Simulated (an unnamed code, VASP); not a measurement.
# One calculation of Nb2SiB2, two programs

Contents of INCAR:

```
PREC = Accurate
ENCUT = 600
EDIFF = 1E-7
ISMEAR = 0
SIGMA = 0.1
LREAL = F
LASPH = T
NELM = 80
ALGO = Normal
ISIF = 3
LWAVE = F
LCHARG = F
GGA = PE
IBRION = 2
NSW = 100
EDIFFG = -0.01
```

File KPOINTS:

```
Automatic mesh
0
Gamma
  12 12 8
```

The input POSCAR:

```
Nb2SiB2
1.0
    4.0588239251      0.0000000000      0.0000000000
   -2.0294119626      3.5150446287      0.0000000000
    0.0000000000      0.0000000000      4.6277334999
Nb Si B
2 1 2
Direct
    0.3333333333      0.6666666667      0.2580057769
    0.6666666667      0.3333333333      0.7419942231
    0.0000000000      0.0000000000      0.0000000000
    0.3333333333      0.6666666667      0.7513168380
    0.6666666667      0.3333333333      0.2486831620
```

Input for the unnamed code:

```yaml
crystal:
  lattice:
    - [4.0588239251, 0.0, 0.0]
    - [-2.0294119626, 3.5150446287, 0.0]
    - [0.0, 0.0, 4.6277334999]
  atoms:
    - { symbol: Nb, position: [0.3333333333, 0.6666666667, 0.2580057769] }
    - { symbol: Nb, position: [0.6666666667, 0.3333333333, 0.7419942231] }
    - { symbol: Si, position: [0.0, 0.0, 0.0] }
    - { symbol: B, position: [0.3333333333, 0.6666666667, 0.751316838] }
    - { symbol: B, position: [0.6666666667, 0.3333333333, 0.248683162] }
basis:
  ecutwfc: 420
kpoints:
  mp_grid: { grid: [12, 12, 8] }
hamiltonian:
  xc: pbe
scf:
  occupations: { method: gaussian, width: 0.1 }
output:
  forces: true
  stress: true
  eigenvalues: true
relax:
  adjacent_minimum: "off"
  f_tol: 0.01
  max_steps: 80
  cell: { stress_tol: 0.05 }
```

Change from the starting cell: species swapped into the TbAl2Si2 type (P-3m1, No. 164).

Alike in both runs: task relaxation of cell and atoms; functional PBE; k mesh 12 × 12 × 8; occupations gaussian, width 0.1 eV; no spin polarisation.

```csv
,VASP,unnamed code
version,VASP 6.6.1,unnamed code
potentials or method,"VASP PAW PBE potentials, release 64 (Nb_sv, Si, B)","scalar-relativistic, plane waves, PAW"
plane-wave cutoff (eV),600,420
valence electrons in the cell,36,36
```

```tsv
	VASP	unnamed code	unnamed code less VASP
gap on the k mesh at the Fermi level, each at its own relaxed structure (eV)	none	none	-
relaxed volume (Å³/atom)	13.21	13.23	+0.022
relaxed length of the cell vector where the two differ most in proportion (Å)	4.065	4.068	+0.0025
```

A gap of «none» marks a metal or a gap that the smearing closes.

How long it took:

|  | unnamed code | VASP |
| --- | --- | --- |
| wall time | 80 s | not given |
| run on | 1 thread | 1 core |
| processor | Intel Xeon Platinum 8259CL (Skylake/Cascade Lake) | Intel Xeon Platinum 8488C (Sapphire Rapids) |
| launch command | `dft run input.yaml --threads 1 --pin off --max-ram 2560MiB --backend cpu --events-out ev --progress --plain --runs-dir out` | `mpirun -np 1 vasp_std > vasp.out` |

Each run was timed once on a host shared with other jobs, which can slow it. The unnamed code's time covers its whole relaxation, of 5 steps. The unnamed code was a development build.
